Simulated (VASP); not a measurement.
# Be2C (Fm-3m) in VASP: single point with HSE06

Aim: the single point of Be2C with HSE06.

All numbers are computed with VASP 6.6.1; they aren't measurements. Logs are shortened: lines on timing, memory, paths and dates and some standing lists are left out, and cuts for length are marked.

## 1. The cell of the first run

Symmetry: Fm-3m, No. 225, cubic system. The conventional cell has a = 4.278 Å, b = 4.278 Å, c = 4.278 Å, α = 90.00°, β = 90.00°, γ = 90.00°. C (site symmetry m-3m) has 8 Be at 1.85 Å within 2.5 Å. Be (site symmetry -43m) has 4 C at 1.85 Å and 6 Be at 2.14 Å within 2.5 Å.

## 2. Single point, HSE06 (strain -1.0%)

File POSCAR:

```
Be2C
1.0
    0.0000000000      2.1388807821      2.1388807821
    2.1388807821      0.0000000000      2.1388807821
    2.1388807821      2.1388807821      0.0000000000
C Be
1 2
Direct
    0.0000000000      0.0000000000      0.0000000000
    0.2500000000      0.2500000000      0.2500000000
    0.7500000000      0.7500000000      0.7500000000
```

File INCAR.step1:

```
SYSTEM = Be2C
PREC = Accurate
ENCUT = 520
EDIFF = 1E-5
ISMEAR = 0
SIGMA = 0.01
LREAL = .FALSE.
LASPH = .TRUE.
NELM = 120
ALGO = Normal
ISIF = 2
LWAVE = .TRUE.
NBANDS = 11
GGA = PE
GGA_COMPAT = .FALSE.
```

File INCAR.step2:

```
SYSTEM = Be2C
PREC = Accurate
ENCUT = 520
EDIFF = 1E-6
ISMEAR = 0
SIGMA = 0.01
LREAL = .FALSE.
LASPH = .TRUE.
NELM = 120
ALGO = Normal
ISIF = 2
LWAVE = .FALSE.
LCHARG = .TRUE.
GGA = PE
LHFCALC = .TRUE.
HFSCREEN = 0.2079
PRECFOCK = Normal
LELF = .TRUE.
LVHAR = .TRUE.
NBANDS = 11
ISTART = 1
GGA_COMPAT = .FALSE.
```

File KPOINTS:

```
regular mesh
0
G
  8 8 8
  0 0 0
```

Potentials or basis: VASP PAW PBE potentials, release 64 (C, Be).

The run is started by

```bash
$ cat potpaw_PBE.64/C/POTCAR potpaw_PBE.64/Be/POTCAR > POTCAR
$ cp INCAR.step1 INCAR
$ mpirun -np 1 vasp_std > vasp.out
$ cp INCAR.step2 INCAR
$ mpirun -np 1 vasp_std > vasp.out
```

OUTCAR:

```text
SYSTEM = Be2C
   PREC = Accurate
   ENCUT = 520
   EDIFF = 1E-6
   ISMEAR = 0
   LREAL = .FALSE.
   LASPH = .TRUE.
   NELM = 120
   ISIF = 2
   GGA = PE
   LHFCALC = .TRUE.
   HFSCREEN = 0.2079
   PRECFOCK = Normal
   ISTART = 1

 ion  position               nearest neighbor table
   1  0.000  0.000  0.000-   3 1.85   3 1.85   3 1.85   2 1.85   3 1.85   2 1.85   2 1.85   2 1.85

   2  0.250  0.250  0.250-   1 1.85   1 1.85   1 1.85   1 1.85   3 2.14   3 2.14   3 2.14   3 2.14
                             3 2.14   3 2.14
   3  0.750  0.750  0.750-   1 1.85   1 1.85   1 1.85   1 1.85   2 2.14   2 2.14   2 2.14   2 2.14
                             2 2.14   2 2.14

  LATTYP: Found a face centered cubic cell.
 ALAT       =     4.2777615642

  Lattice vectors:

 A1 = (   0.0000000000,   2.1388807821,   2.1388807821)
 A2 = (   2.1388807821,   0.0000000000,   2.1388807821)
 A3 = (   2.1388807821,   2.1388807821,   0.0000000000)

Analysis of symmetry for initial positions (statically):
=====================================================================
 Subroutine PRICEL returns:
 Original cell was already a primitive cell.

 Routine SETGRP: Setting up the symmetry group for a
 face centered cubic supercell.

 Subroutine GETGRP returns: Found 48 space group operations
 (whereof 48 operations were pure point group operations)
 out of a pool of 48 trial point group operations.

The static configuration has the point symmetry O_h .

Analysis of symmetry for dynamics (positions and initial velocities):
=====================================================================
 Subroutine PRICEL returns:
 Original cell was already a primitive cell.

 Routine SETGRP: Setting up the symmetry group for a
 face centered cubic supercell.

 Subroutine GETGRP returns: Found 48 space group operations
 (whereof 48 operations were pure point group operations)
 out of a pool of 48 trial point group operations.

The dynamic configuration has the point symmetry O_h .

 Subroutine INISYM returns: Found 48 space group operations
 (whereof 48 operations are pure point group operations),
 and found     1 'primitive' translations

----------------------------------------------------------------------------------------

                                     Primitive cell

  volume of cell :      19.5700

  direct lattice vectors                    reciprocal lattice vectors
     0.000000000  2.138880782  2.138880782    -0.233767120  0.233767120  0.233767120
     2.138880782  0.000000000  2.138880782     0.233767120 -0.233767120  0.233767120
     2.138880782  2.138880782  0.000000000     0.233767120  0.233767120 -0.233767120

  length of vectors
     3.024834210  3.024834210  3.024834210     0.404896529  0.404896529  0.404896529

  position of ions in fractional coordinates (direct lattice)
     0.000000000  0.000000000  0.000000000
     0.250000000  0.250000000  0.250000000
     0.750000000  0.750000000  0.750000000

  ion indices of the primitive-cell ions
   primitive index   ion index
                 1           1
                 2           2
                 3           3

----------------------------------------------------------------------------------------

 KPOINTS: regular mesh

Automatic generation of k-mesh.
 Grid dimensions read from file:
 generate k-points for:    8    8    8

 Generating k-lattice:

  Cartesian coordinates                     Fractional coordinates (reciprocal lattice)
    -0.029220890  0.029220890  0.029220890     0.125000000  0.000000000  0.000000000
     0.029220890 -0.029220890  0.029220890     0.000000000  0.125000000  0.000000000
     0.029220890  0.029220890 -0.029220890     0.000000000  0.000000000  0.125000000

  Length of vectors
     0.050612066  0.050612066  0.050612066

  Shift w.r.t. Gamma in fractional coordinates (k-lattice)
     0.000000000  0.000000000  0.000000000

 Subroutine IBZKPT returns following result:
 ===========================================

 Found     29 irreducible k-points:

 Following reciprocal coordinates:
            Coordinates               Weight
  0.000000  0.000000  0.000000      1.000000
  0.125000  0.000000  0.000000      8.000000
  0.250000  0.000000  0.000000      8.000000
  0.375000  0.000000  0.000000      8.000000
  0.500000  0.000000  0.000000      4.000000
  0.125000  0.125000  0.000000      6.000000
[... 16 lines left out ...]
  0.500000  0.250000  0.125000     48.000000
 -0.375000  0.250000  0.125000     24.000000
 [... further k-points ...]
   k-points           NKPTS =     29   k-points in BZ     NKDIM =    512   number of bands    NBANDS=     11
   number of dos      NEDOS =    301   number of ions     NIONS =      3
   total plane-waves  NPLWV =  13824
   dimension x,y,z NGX =    24 NGY =   24 NGZ =   24
   dimension x,y,z NGXF=    48 NGYF=   48 NGZF=   48
   ions per type =               1   2
   NGX,Y,Z   is equivalent  to a cutoff of  13.19, 13.19, 13.19 a.u.
   NGXF,Y,Z  is equivalent  to a cutoff of  26.38, 26.38, 26.38 a.u.
 SYSTEM =  Be2C
   PREC   = accura    normal or accurate (medium, high low for compatibility)
   ISTART =      1    job   : 0-new  1-cont  2-samecut
   ICHARG =      0    charge: 1-file 2-atom 10-const
   ISPIN  =      1    spin polarized calculation?
   LNONCOLLINEAR =      F non collinear calculations
   LSORBIT =      F    spin-orbit coupling
   LASPH  =      T    aspherical Exc in radial PAW
   ENCUT  =  520.0 eV  38.22 Ry    6.18 a.u.   5.62  5.62  5.62*2*pi/ulx,y,z
   NELM   =    120;   NELMIN=  2; NELMDL=  0     # of ELM steps
   EDIFF  = 0.1E-05   stopping-criterion for ELM
   LREAL  =      F    real-space projection
   EDIFFG = 0.1E-04   stopping-criterion for IOM
   NSW    =      0    number of steps for IOM
   IBRION =     -1    ionic relax: 0-MD 1-quasi-New 2-CG
   NFREE  =      0    steps in history (QN), initial steepest desc. (CG)
   ISIF   =      2    stress and relaxation
   ISYM   =      3    0-nonsym 1-usesym 2-fastsym
   POTIM  = 0.5000    time-step for ionic-motion
   TEBEG  =    0.0;   TEEND  =   0.0 temperature during run
   PSTRESS=    0.0 pullay stress
   NELECT =       8.0000    total number of electrons
   NUPDOWN=      -1.0000    fix difference up-down
   EMIN   =  10.00;   EMAX   =-10.00  energy-range for DOS
   EFERMI =   0.00;   METHOD = LEGACY
   ISMEAR =     0;   SIGMA  =   0.01  broadening in eV -4-tet -1-fermi 0-gaus
   EFERMI_NEDOS =   21; number of points for ismear=-14 and -15
   IALGO  =     38    algorithm
   IMIX   =      1    mixing-type and parameters
     AMIX     =   0.40;   BMIX     =  1.00
     AMIX_MAG =   1.60;   BMIX_MAG =  1.00
  volume/ion in A,a.u.               =       6.52        44.02
  Fermi-wavevector in a.u.,A,eV,Ry     =   1.214996  2.296010 20.085135  1.476216
  Thomas-Fermi vector in A             =   2.350398
   LORBIT       =      0    0 simple, 1 ext, 2 COOP (PROOUT), +10 PAW based schemes
   GGA     = PE    functional components
   LHFCALC =     T    Hartree Fock is set to
   PRECFOCK=normal    Normal, Fast or Accurate (Low or Medium for compatibility)
   ENCUT4O =  -1.0   cutoff for four orbital integrals eV
   NKREDX  =     1    reduce k-point grid by
   NKREDY  =     1    reduce k-point grid by
   NKREDZ  =     1    reduce k-point grid by
   AEXX    =    0.2500 exact exchange contribution
   HFSCREEN=    0.2079 screening length (either q_TF or 0.3 A-1)
   HFSCREENC=   0.2079 screening length for correlation (either q_TF or 0.3 A-1)
   ENCUTFOCK=  -1.0 apply spherical cutoff to Coloumb kernel
   IVDW    =     0    specifies the selected vdW correction
   LEPSILON=     F    determine dielectric tensor
   LRPA    =     F    only Hartree local field effects (RPA)
 non-spin polarized calculation
 Gauss-broadening in eV      SIGMA  =   0.01
  energy-cutoff  :      520.00
  volume of cell :       19.57
 maximum number of plane-waves:       544
 NGX is ok and might be reduce to    24

 number of electron       8.0000000 magnetization

 Free energy of the ion-electron system (eV)
  ---------------------------------------------------
  ext. energy  EPLUGINS =         0.00000000
  ---------------------------------------------------
  free energy    TOTEN  =       -19.07427601 eV

  energy without entropy =      -19.07427601  energy(sigma->0) =      -19.07427601

 E-fermi :   7.7142     XC(G=0):  -9.5027

 val. band max:        7.6071351887   @ k =   0.0000   0.0000   0.0000
 cond. band min:       9.5264401678   @ k =   0.5000   0.5000   0.0000
 fundamental gap:      1.9193049790
 Fermi energy:         7.7141727314

 k-point     1 :       0.0000    0.0000    0.0000
  band No.  band energies     occupation
      1      -9.3826      2.00000
      2       7.6071      2.00000
      3       7.6071      2.00000
      4       7.6071      2.00000
      5      12.7990      0.00000
      6      12.7990      0.00000
      7      12.7990      0.00000
      8      16.0267      0.00000
      9      22.5457      0.00000
     10      22.5457      0.00000
     11      22.5457      0.00000

 k-point     2 :       0.1250    0.0000    0.0000
  band No.  band energies     occupation
      1      -9.1024      2.00000
      2       5.5225      2.00000
      3       7.1189      2.00000
      4       7.1189      2.00000
      5      13.5068      0.00000
      6      13.5068      0.00000
      7      14.0601      0.00000
      8      16.6100      0.00000
      9      20.9810      0.00000
     10      20.9810      0.00000
     11      23.2192      0.00000

 k-point     3 :       0.2500    0.0000    0.0000
  band No.  band energies     occupation
      1      -8.2805      2.00000
      2       2.1697      2.00000
      3       6.2993      2.00000
      4       6.2993      2.00000
      5      14.2772      0.00000
      6      14.2772      0.00000
      7      15.2395      0.00000
      8      17.8773      0.00000
      9      20.4855      0.00000
     10      20.4855      0.00000
     11      24.9604      0.00000
[... 267 lines left out ...]
 k-point    23 :       0.5000    0.2500    0.1250
  band No.  band energies     occupation
      1      -6.4175      2.00000
      2      -0.2237      2.00000
      3       2.8763      2.00000
      4       4.4000      2.00000
      5      13.9312      0.00000
      6      15.7923      0.00000
      7      17.2457      0.00000
      8      19.1705      0.00000
      9      21.7568      0.00000
     10      24.6280      0.00000
     11      27.1001      0.00000

 k-point    24 :      -0.3750    0.2500    0.1250
  band No.  band energies     occupation
      1      -5.6283      2.00000
      2      -1.4870      2.00000
      3       2.9511      2.00000
      4       3.7885      2.00000
      5      13.8688      0.00000
      6      15.5640      0.00000
      7      19.1765      0.00000
      8      19.9629      0.00000
      9      21.5960      0.00000
     10      23.3902      0.00000
     11      27.3088      0.00000

 [... further k-points ...]
[... 5 lines left out ...]
  --------------------------------------------------------------------------------------
  -------------------------------------------------------------------------------------
  Total        0.5668890      0.5668890      0.5668890     -0.0000000      0.0000000     -0.0000000
  in kB       46.4107835     46.4107835     46.4107835     -0.0000000      0.0000000     -0.0000000
  external PRESSURE =      46.4107835 kB  Pullay stress =       0.0000000 kB

 VOLUME and BASIS-vectors are now :
 -----------------------------------------------------------------------------
  energy-cutoff  :      520.00
  volume of cell :       19.57
      direct lattice vectors                 reciprocal lattice vectors
     0.000000000  2.138880782  2.138880782    -0.233767120  0.233767120  0.233767120
     2.138880782  0.000000000  2.138880782     0.233767120 -0.233767120  0.233767120
     2.138880782  2.138880782  0.000000000     0.233767120  0.233767120 -0.233767120

 POSITION                                       TOTAL-FORCE (eV/Angst)
 -----------------------------------------------------------------------------------
      0.00000      0.00000      0.00000         0.000000      0.000000      0.000000
      1.06944      1.06944      1.06944        -0.000000     -0.000000     -0.000000
      3.20832      3.20832      3.20832         0.000000      0.000000      0.000000
 -----------------------------------------------------------------------------------
    total drift:                                0.000000      0.000000      0.000000

  FREE ENERGIE OF THE ION-ELECTRON SYSTEM (eV)
  ---------------------------------------------------
  free  energy   TOTEN  =       -19.0742760141 eV

  energy  without entropy=      -19.0742760141  energy(sigma->0) =      -19.07427601
```

Run time: 27 min. Hardware: 1 thread of Oxide Virtual Turin-like, shared host; peak memory 0.22 GiB.

What came out:

| Item | Value |
| --- | --- |
| Free energy | -19.0743 eV |
| Pressure | 4.6 GPa |
| Band gap on the k mesh | 1.92 eV (least direct gap 5.19 eV) |

Caveat: the cell differs from its parent crystal (strain -1.0%); the cell stands under pressure; the structure was generated, so it needn't be the stable form of Be2C; the PAW data sets were made with another functional, which shifts forces and pressure a little. A k mesh can miss the band edges.
